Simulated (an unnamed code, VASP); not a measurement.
**Two plane-wave programs on Cr**

```xyz
1
Lattice="2.4973 0.0000 0.0000 -1.2487 2.1627 0.0000 0.0000 0.0000 2.2878" Properties=species:S:1:pos:R:3 pbc="T T T"
Cr    0.0000    0.0000    0.0000
```

Alike in both runs: task relaxation of cell and atoms; functional PBE; k mesh 27 × 27 × 24; occupations gaussian, width 0.1 eV; no spin polarisation.

|  | VASP | unnamed code |
| --- | --- | --- |
| version | VASP 6.6.1 | unnamed code |
| potentials or method | VASP PAW PBE potentials, release 64 (Cr_pv) | scalar-relativistic, plane waves, PAW |
| plane-wave cutoff (eV) | 600 | 420 |
| valence electrons in the cell | 12 | 14 |

The unnamed code gave:

```
gap on the k mesh at the Fermi level, each at its own relaxed structure (eV)  : none
relaxed volume (Å³/atom)                                                      : 12.28
relaxed length of the cell vector where the two differ most in proportion (Å) : 2.517
```

Estimate VASP's values.

gap on the k mesh at the Fermi level, each at its own relaxed structure (eV): none; relaxed volume (Å³/atom): 12.27; relaxed length of the cell vector where the two differ most in proportion (Å): 2.515.

A gap of «none» marks a metal or a gap that the smearing closes. VASP's potentials hold 12 valence electrons a cell and the unnamed code's 14, so a difference there can come from the potentials and not from the codes.
